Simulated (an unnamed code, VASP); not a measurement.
# Co: VASP beside the unnamed code

```xyz
2
Lattice="2.4720 0.0000 0.0000 -1.2360 2.1408 0.0000 0.0000 0.0000 4.0211" Properties=species:S:1:pos:R:3 pbc="T T T"
Co    0.0000    1.4272    1.0053
Co    1.2360    0.7136    3.0159
```

Alike in both runs: task single point; functional PBEsol; k mesh 9 × 9 × 4; occupations gaussian, width 0.1 eV; collinear spin.

|  | VASP | unnamed code |
| --- | --- | --- |
| version | VASP 6.6.1 | unnamed code |
| potentials or method | VASP PAW PBE potentials, release 64 (Co_sv) | scalar-relativistic, plane waves, PAW |
| plane-wave cutoff (eV) | 690 | 420 |
| valence electrons in the cell | 34 | 34 |

```csv
,VASP,unnamed code,unnamed code less VASP
gap on the k mesh at the Fermi level (eV),none,none,-
pressure (GPa),-8.2,-6.7,+1.54
"traceless stress, the component that is largest in VASP (GPa)",-0.62,-0.62,+0.004
net moment per atom (μB),1.55,1.55,+0.001
size of the moment on the site where the two differ most (μB),1.61,1.61,+0.008
```

VASP's potentials were made for PBE, not for PBEsol. Site moments also hang on the region over which each program counts them. A gap of «none» marks a metal or a gap that the smearing closes.

The k mesh is coarse, so the values compare programs but aren't converged.
